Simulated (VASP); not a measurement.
# SnO2 (P4_2/mnm) in VASP: single point with PBE

Aim: the single point of SnO2 with PBE.

All numbers are computed with VASP 6.6.1; they aren't measurements. Logs are shortened: lines on timing, memory, paths and dates and some standing lists are left out, and cuts for length are marked.

### Step 1. The cell of the first run

Symmetry: P4_2/mnm, No. 136, tetragonal system. The conventional cell has a = 4.827 Å, b = 4.827 Å, c = 3.238 Å, α = 90.00°, β = 90.00°, γ = 90.00°. Within 2.8 Å of Sn (site symmetry mmm) lie 6 O at 2.09 Å. O (site symmetry m2m) has 3 Sn at 2.09 Å and 1 O at 2.64 Å within 2.8 Å.

### Step 2. Single point, PBE

INCAR

```
SYSTEM = SnO2
PREC = Accurate
ENCUT = 600
EDIFF = 1E-6
ISMEAR = -1
SIGMA = 0.01
LREAL = .False.
LASPH = .True.
NELM = 120
ALGO = Normal
ISIF = 2
LWAVE = .False.
LCHARG = .False.
GGA = PE
NBANDS = 35
GGA_COMPAT = .False.
```

KPOINTS

```
Automatic mesh
0
Gamma
  6 6 9
  0 0 0
```

POSCAR

```
SnO2
1.0
    4.8274600320      0.0000000000      0.0000000000
    0.0000000000      4.8274600320      0.0000000000
    0.0000000000      0.0000000000      3.2379533422
Sn O
2 4
Direct
    0.4999999998      0.4999999998      0.4999999997
    0.0000000000      0.0000000000      0.0000000000
    0.1934028999      0.8065970997      0.4999999997
    0.8065970997      0.1934028999      0.4999999997
    0.3065970999      0.3065970999      0.0000000000
    0.6934028997      0.6934028997      0.0000000000
```

Potentials or basis: VASP PAW PBE potentials, release 64 (Sn_d, O).

On the command line:

```console
> cat potpaw_PBE.64/Sn_d/POTCAR potpaw_PBE.64/O/POTCAR > POTCAR
> mpirun -np 1 vasp_std > vasp.out
```

OUTCAR:

```text
SYSTEM = SnO2
   PREC = Accurate
   ENCUT = 600
   EDIFF = 1E-6
   ISMEAR = -1
   LREAL = .False.
   LASPH = .True.
   NELM = 120
   ISIF = 2
   GGA = PE

 ion  position               nearest neighbor table
   1  0.500  0.500  0.500-   5 2.09   6 2.09   5 2.09   6 2.09   3 2.09   4 2.09
   2  0.000  0.000  0.000-   3 2.09   4 2.09   3 2.09   4 2.09   5 2.09   6 2.09
   3  0.193  0.807  0.500-   2 2.09   2 2.09   1 2.09
   4  0.807  0.193  0.500-   2 2.09   2 2.09   1 2.09
   5  0.307  0.307  0.000-   1 2.09   1 2.09   2 2.09
   6  0.693  0.693  0.000-   1 2.09   1 2.09   2 2.09

  LATTYP: Found a simple tetragonal cell.
 ALAT       =     4.8274600320
 C/A-ratio  =     0.6707364371

  Lattice vectors:

 A1 = (   4.8274600320,   0.0000000000,   0.0000000000)
 A2 = (   0.0000000000,   4.8274600320,   0.0000000000)
 A3 = (   0.0000000000,   0.0000000000,   3.2379533422)

Analysis of symmetry for initial positions (statically):
=====================================================================
 Subroutine PRICEL returns:
 Original cell was already a primitive cell.

 Routine SETGRP: Setting up the symmetry group for a
 simple tetragonal supercell.

 Subroutine GETGRP returns: Found 16 space group operations
 (whereof  8 operations were pure point group operations)
 out of a pool of 16 trial point group operations.

The static configuration has the point symmetry D_2h.
 The point group associated with its full space group is D_4h.

Analysis of symmetry for dynamics (positions and initial velocities):
=====================================================================
 Subroutine PRICEL returns:
 Original cell was already a primitive cell.

 Routine SETGRP: Setting up the symmetry group for a
 simple tetragonal supercell.

 Subroutine GETGRP returns: Found 16 space group operations
 (whereof  8 operations were pure point group operations)
 out of a pool of 16 trial point group operations.

The dynamic configuration has the point symmetry D_2h.
 The point group associated with its full space group is D_4h.

 Subroutine INISYM returns: Found 16 space group operations
 (whereof  8 operations are pure point group operations),
 and found     1 'primitive' translations

----------------------------------------------------------------------------------------

                                     Primitive cell

  volume of cell :      75.4585

  direct lattice vectors                    reciprocal lattice vectors
     4.827460032  0.000000000  0.000000000     0.207148271  0.000000000  0.000000000
     0.000000000  4.827460032  0.000000000     0.000000000  0.207148271  0.000000000
     0.000000000  0.000000000  3.237953342     0.000000000  0.000000000  0.308837063

  length of vectors
     4.827460032  4.827460032  3.237953342     0.207148271  0.207148271  0.308837063

  position of ions in fractional coordinates (direct lattice)
     0.500000000  0.500000000  0.500000000
     0.000000000  0.000000000  0.000000000
     0.193402900  0.806597100  0.500000000
     0.806597100  0.193402900  0.500000000
     0.306597100  0.306597100  0.000000000
     0.693402900  0.693402900  0.000000000

  ion indices of the primitive-cell ions
   primitive index   ion index
                 1           1
                 2           2
                 3           3
                 4           4
                 5           5
                 6           6

----------------------------------------------------------------------------------------

 KPOINTS: Automatic mesh

Automatic generation of k-mesh.
 Grid dimensions read from file:
 generate k-points for:    6    6    9

 Generating k-lattice:

  Cartesian coordinates                     Fractional coordinates (reciprocal lattice)
     0.034524712  0.000000000  0.000000000     0.166666667  0.000000000  0.000000000
     0.000000000  0.034524712  0.000000000     0.000000000  0.166666667  0.000000000
     0.000000000  0.000000000  0.034315229     0.000000000  0.000000000  0.111111111

  Length of vectors
     0.034524712  0.034524712  0.034315229

  Shift w.r.t. Gamma in fractional coordinates (k-lattice)
     0.000000000  0.000000000  0.000000000

 Subroutine IBZKPT returns following result:
 ===========================================

 Found     50 irreducible k-points:

 Following reciprocal coordinates:
            Coordinates               Weight
  0.000000  0.000000  0.000000      1.000000
  0.166667  0.000000  0.000000      4.000000
  0.333333  0.000000  0.000000      4.000000
  0.500000  0.000000  0.000000      2.000000
  0.166667  0.166667  0.000000      4.000000
  0.333333  0.166667  0.000000      8.000000
[... 16 lines left out ...]
  0.333333  0.000000  0.222222      8.000000
  0.500000  0.000000  0.222222      4.000000
 [... further k-points ...]
   k-points           NKPTS =     50   k-points in BZ     NKDIM =     50   number of bands    NBANDS=     35
   number of dos      NEDOS =    301   number of ions     NIONS =      6
   total plane-waves  NPLWV =  44800
   dimension x,y,z NGX =    40 NGY =   40 NGZ =   28
   dimension x,y,z NGXF=    80 NGYF=   80 NGZF=   56
   ions per type =               2   4
   NGX,Y,Z   is equivalent  to a cutoff of  13.78, 13.78, 14.38 a.u.
   NGXF,Y,Z  is equivalent  to a cutoff of  27.55, 27.55, 28.75 a.u.
 SYSTEM =  SnO2
   PREC   = accura    normal or accurate (medium, high low for compatibility)
   ISTART =      0    job   : 0-new  1-cont  2-samecut
   ICHARG =      2    charge: 1-file 2-atom 10-const
   ISPIN  =      1    spin polarized calculation?
   LNONCOLLINEAR =      F non collinear calculations
   LSORBIT =      F    spin-orbit coupling
   LASPH  =      T    aspherical Exc in radial PAW
   ENCUT  =  600.0 eV  44.10 Ry    6.64 a.u.   9.64  9.64  6.47*2*pi/ulx,y,z
   NELM   =    120;   NELMIN=  2; NELMDL= -5     # of ELM steps
   EDIFF  = 0.1E-05   stopping-criterion for ELM
   LREAL  =      F    real-space projection
   EDIFFG = 0.1E-04   stopping-criterion for IOM
   NSW    =      0    number of steps for IOM
   IBRION =     -1    ionic relax: 0-MD 1-quasi-New 2-CG
   NFREE  =      0    steps in history (QN), initial steepest desc. (CG)
   ISIF   =      2    stress and relaxation
   ISYM   =      2    0-nonsym 1-usesym 2-fastsym
   POTIM  = 0.5000    time-step for ionic-motion
   TEBEG  =    0.0;   TEEND  =   0.0 temperature during run
   PSTRESS=    0.0 pullay stress
   NELECT =      52.0000    total number of electrons
   NUPDOWN=      -1.0000    fix difference up-down
   EMIN   =  10.00;   EMAX   =-10.00  energy-range for DOS
   EFERMI =   0.00;   METHOD = LEGACY
   ISMEAR =    -1;   SIGMA  =   0.01  broadening in eV -4-tet -1-fermi 0-gaus
   EFERMI_NEDOS =   21; number of points for ismear=-14 and -15
   IALGO  =     38    algorithm
   IMIX   =      4    mixing-type and parameters
     AMIX     =   0.40;   BMIX     =  1.00
     AMIX_MAG =   1.60;   BMIX_MAG =  1.00
  volume/ion in A,a.u.               =      12.58        84.87
  Fermi-wavevector in a.u.,A,eV,Ry     =   1.446017  2.732575 28.449294  2.090964
  Thomas-Fermi vector in A             =   2.564133
   LORBIT       =      0    0 simple, 1 ext, 2 COOP (PROOUT), +10 PAW based schemes
   GGA     = PE    functional components
   LHFCALC =     F    Hartree Fock is set to
   AEXX    =    0.0000 exact exchange contribution
   IVDW    =     0    specifies the selected vdW correction
   LEPSILON=     F    determine dielectric tensor
   LRPA    =     F    only Hartree local field effects (RPA)
 non-spin polarized calculation
  energy-cutoff  :      600.00
  volume of cell :       75.46
 maximum number of plane-waves:      2553
 NGX is ok and might be reduce to    40

 number of electron      52.0000001 magnetization

 Free energy of the ion-electron system (eV)
  ---------------------------------------------------
  ext. energy  EPLUGINS =         0.00000000
  ---------------------------------------------------
  free energy    TOTEN  =       -37.32021093 eV

  energy without entropy =      -37.32021093  energy(sigma->0) =      -37.32021093

 E-fermi :   5.7814     XC(G=0): -10.9760

 val. band max:        5.5298954110   @ k =   0.0000   0.0000   0.0000
 cond. band min:       6.2004613767   @ k =   0.0000   0.0000   0.0000
 fundamental gap:      0.6705659658
 Fermi energy:         5.7814305197

 k-point     1 :       0.0000    0.0000    0.0000
  band No.  band energies     occupation
      1     -15.5047      2.00000
      2     -14.8405      2.00000
      3     -14.6469      2.00000
      4     -14.6195      2.00000
      5     -14.6195      2.00000
      6     -14.5537      2.00000
[... 27 lines left out ...]
     34      17.0113      0.00000
     35      17.7679      0.00000

 k-point     2 :       0.1667    0.0000    0.0000
  band No.  band energies     occupation
      1     -15.4673      2.00000
      2     -14.8823      2.00000
      3     -14.6461      2.00000
      4     -14.6181      2.00000
      5     -14.6180      2.00000
      6     -14.5822      2.00000
[... 27 lines left out ...]
     34      17.1138      0.00000
     35      17.7866      0.00000

 k-point     3 :       0.3333    0.0000    0.0000
  band No.  band energies     occupation
      1     -15.3593      2.00000
      2     -15.0154      2.00000
      3     -14.6434      2.00000
      4     -14.6202      2.00000
      5     -14.6150      2.00000
      6     -14.6149      2.00000
[... 27 lines left out ...]
     34      17.4767      0.00000
     35      17.7684      0.00000
[... 723 lines left out ...]
 k-point    23 :       0.3333    0.0000    0.2222
  band No.  band energies     occupation
      1     -15.2619      2.00000
      2     -15.0954      2.00000
      3     -14.8491      2.00000
      4     -14.7024      2.00000
      5     -14.5674      2.00000
      6     -14.5548      2.00000
[... 27 lines left out ...]
     34      17.4780      0.00000
     35      17.7315      0.00000

 k-point    24 :       0.5000    0.0000    0.2222
  band No.  band energies     occupation
      1     -15.1921      2.00000
      2     -15.1921      2.00000
      3     -14.7692      2.00000
      4     -14.7692      2.00000
      5     -14.5598      2.00000
      6     -14.5598      2.00000
[... 27 lines left out ...]
     34      17.5494      0.00000
     35      17.8298      0.00000

 [... further k-points ...]

------------------------ aborting loop because EDIFF is reached ----------------------------------------

  FORCE on cell =-STRESS in cart. coord.  units (eV):
  Direction    XX          YY          ZZ          XY          YZ          ZX
  --------------------------------------------------------------------------------------
  -------------------------------------------------------------------------------------
  Total        0.1662917      0.1662917      0.3036734     -0.0000000      0.0000000      0.0000000
  in kB        3.5308006      3.5308006      6.4477675     -0.0000000      0.0000000      0.0000000
  external PRESSURE =       4.5031229 kB  Pullay stress =       0.0000000 kB

 VOLUME and BASIS-vectors are now :
 -----------------------------------------------------------------------------
  energy-cutoff  :      600.00
  volume of cell :       75.46
      direct lattice vectors                 reciprocal lattice vectors
     4.827460032  0.000000000  0.000000000     0.207148271  0.000000000  0.000000000
     0.000000000  4.827460032  0.000000000     0.000000000  0.207148271  0.000000000
     0.000000000  0.000000000  3.237953342     0.000000000  0.000000000  0.308837063

 POSITION                                       TOTAL-FORCE (eV/Angst)
 -----------------------------------------------------------------------------------
      2.41373      2.41373      1.61898         0.000000      0.000000      0.000000
      0.00000      0.00000      0.00000         0.000000      0.000000      0.000000
      0.93364      3.89382      1.61898         0.013497     -0.013497      0.000000
      3.89382      0.93364      1.61898        -0.013497      0.013497      0.000000
      1.48009      1.48009      0.00000        -0.013497     -0.013497      0.000000
      3.34737      3.34737      0.00000         0.013497      0.013497      0.000000
 -----------------------------------------------------------------------------------
    total drift:                                0.000005      0.000005      0.000002

  FREE ENERGIE OF THE ION-ELECTRON SYSTEM (eV)
  ---------------------------------------------------
  free  energy   TOTEN  =       -37.3202109343 eV

  energy  without entropy=      -37.3202109343  energy(sigma->0) =      -37.32021093
```

Run time: 3.4 min. Hardware: 1 thread of Intel Xeon 8481C, shared host; peak memory 0.28 GiB.

Results:

```
Free energy            : -37.3202 eV
Pressure               : 0.5 GPa
Largest force          : 0.019 eV/Å
Band gap on the k mesh : 0.67 eV
```

Forces on the atoms (eV/Å):
```
Sn   0.000  0.000  0.000
Sn   0.000  0.000  0.000
O    0.013 -0.013  0.000
O   -0.013  0.013  0.000
O   -0.013 -0.013  0.000
O    0.013  0.013  0.000
```

Levels at points of the mesh, in eV from the valence-band top:
| k point | band 22 | band 23 | band 24 | band 25 | band 26 | band 27 | band 28 | band 29 | band 30 | band 31 |
| --- | --- | --- | --- | --- | --- | --- | --- | --- | --- | --- |
| (0.00, 0.00, 0.00) | -1.26 | -1.26 | -0.74 | -0.74 | 0.00 | 0.67 | 5.69 | 6.06 | 6.06 | 10.12 |
| (0.50, 0.00, 0.00) | -1.90 | -1.21 | -1.21 | -0.61 | -0.61 | 3.88 | 3.88 | 6.81 | 6.81 | 10.40 |
| (0.50, 0.50, 0.00) | -1.87 | -1.33 | -1.33 | -0.85 | -0.85 | 4.27 | 4.27 | 7.15 | 7.15 | 10.48 |

Caveat: semilocal functionals underestimate gaps, and a narrow one can read as zero; spin-orbit coupling is left out, which moves the levels of the heavy elements.
